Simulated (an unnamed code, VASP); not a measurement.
**Two plane-wave programs on ZrO2**

```
Zr O
1.0
     2.53205    2.53205    0.00000
    -2.53205    2.53205    0.00000
     0.21485    0.21485    5.06410
Zr O
2 4
Direct
  0.00000 0.00000 0.00000
  0.50000 0.50000 0.50000
  0.99355 0.50000 0.75074
  0.50645 0.00000 0.74926
  0.49355 0.00000 0.25074
  0.00645 0.50000 0.24926
```

Alike in both runs: task single point; functional PBEsol; k mesh 6 × 6 × 6; occupations gaussian, width 0.02 eV; no spin polarisation.

|  | VASP | unnamed code |
| --- | --- | --- |
| version | VASP 6.6.1 | unnamed code |
| potentials or method | VASP PAW PBE potentials, release 64 (Zr_sv, O), cutoff 520 eV | scalar-relativistic, plane waves, PAW |
| valence electrons in the cell | 48 | 48 |

|  | VASP | unnamed code | unnamed code less VASP |
| --- | --- | --- | --- |
| gap on the k mesh at the Fermi level (eV) | 3.32 | 3.33 | +0.007 |
| least direct gap on the mesh (eV) | 3.35 | 3.35 | +0.008 |
| pressure (GPa) | 0.7 | 0.3 | -0.47 |
| traceless stress, the component that is largest in VASP (GPa) | -2.92 | -2.86 | +0.060 |

VASP's potentials were made for PBE, not for PBEsol. With one functional, cell and mesh, what is left measures potentials, basis and numerics.

How long it took:

|  | VASP | unnamed code |
| --- | --- | --- |
| wall time | not given | 23 s |
| run on | 1 core | 1 thread |
| processor | Intel Xeon 8259CL | Arm Neoverse V1 |
| launch command | `mpirun -np 1 vasp_std > vasp.out` | `dft run input.yaml --threads 1 --pin off --max-ram 2560MiB --backend cpu --events-out ev --progress --plain --runs-dir out` |

Each time is that of a single run on a host shared with other jobs, which can slow it. A run may also have computed things that aren't shown. The unnamed code was a development build. These times show the scale of the cost.
